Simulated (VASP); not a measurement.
Here is a VASP 6.6.1 calculation.

Contents of INCAR:

```
SYSTEM = Tl2CrF6
PREC = Accurate
ENCUT = 600
EDIFF = 1E-6
ISMEAR = -1
SIGMA = 0.15
LREAL = .False.
LASPH = .True.
NELM = 200
ALGO = Normal
ISIF = 2
LWAVE = .False.
LCHARG = .True.
ISPIN = 2
MAGMOM = 3.9 0 0 0 0 0 0 0 0
LORBIT = 11
LMAXMIX = 4
LDAU = .True.
LDAUTYPE = 2
LDAUL = 2 -1 -1
LDAUU = 2 0 0
LDAUJ = 0 0 0
LDAUPRINT = 1
GGA = CA
LELF = .True.
LVHAR = .True.
NBANDS = 54
GGA_COMPAT = .False.
```

File KPOINTS:

```
Automatic mesh
0
Gamma
  5 5 5
  0 0 0
```

File POSCAR:

```
Tl2CrF6
1.0
    0.0000000000      4.2196750000      4.2196750000
    4.2196750000      0.0000000000      4.2196750000
    4.2196750000      4.2196750000      0.0000000000
Cr Tl F
1 2 6
Direct
    0.0000000000      0.0000000000      0.0000000000
    0.2500000000      0.2500000000      0.2500000000
    0.7500000000      0.7500000000      0.7500000000
    0.7751490000      0.2248510000      0.2248510000
    0.2248510000      0.7751490000      0.7751490000
    0.2248510000      0.7751490000      0.2248510000
    0.7751490000      0.2248510000      0.7751490000
    0.2248510000      0.2248510000      0.7751490000
    0.7751490000      0.7751490000      0.2248510000
```

Potentials or basis: VASP PAW LDA potentials, release 64 (Cr_pv, Tl_d, F).

Command:

```sh
$ cat potpaw_LDA.64/Cr_pv/POTCAR potpaw_LDA.64/Tl_d/POTCAR potpaw_LDA.64/F/POTCAR > POTCAR
$ mpirun -np 1 vasp_std > vasp.out
```

Q: Estimate the band gap on the k mesh.

A: Zero (filled and empty bands overlap).

Q: Estimate the pressure.

A: -8.0 GPa.

Q: What does it give for the largest force?

A: 1.248 eV/Å.

Q: Predict the net moment.

A: 2.01 μB per cell.

Forces in eV/Å, atoms in the order of the input:
```
Cr   0.000  0.000  0.000
Tl   0.000  0.000  0.000
Tl   0.000  0.000  0.000
F   -1.248  0.000  0.000
F    1.248  0.000  0.000
F    0.000 -1.248  0.000
F    0.000  1.248  0.000
F    0.000  0.000 -1.248
F    0.000  0.000  1.248
```

Caveat: the cell stands under tension; spin-orbit coupling is left out, which moves the levels of the heavy elements; a cell with one magnetic atom can't hold antiferromagnetic order, which such compounds often take; forces of over 1 eV/Å act on the atoms, so gaps and moduli don't describe the material at rest. The state reached can hang on the start; a lower one may exist.

Run time: the LDA+U single point behind this (9 atoms in its input) needed 4.2 min on one MPI rank of Intel Xeon (Emerald Rapids). The host was shared with other jobs.
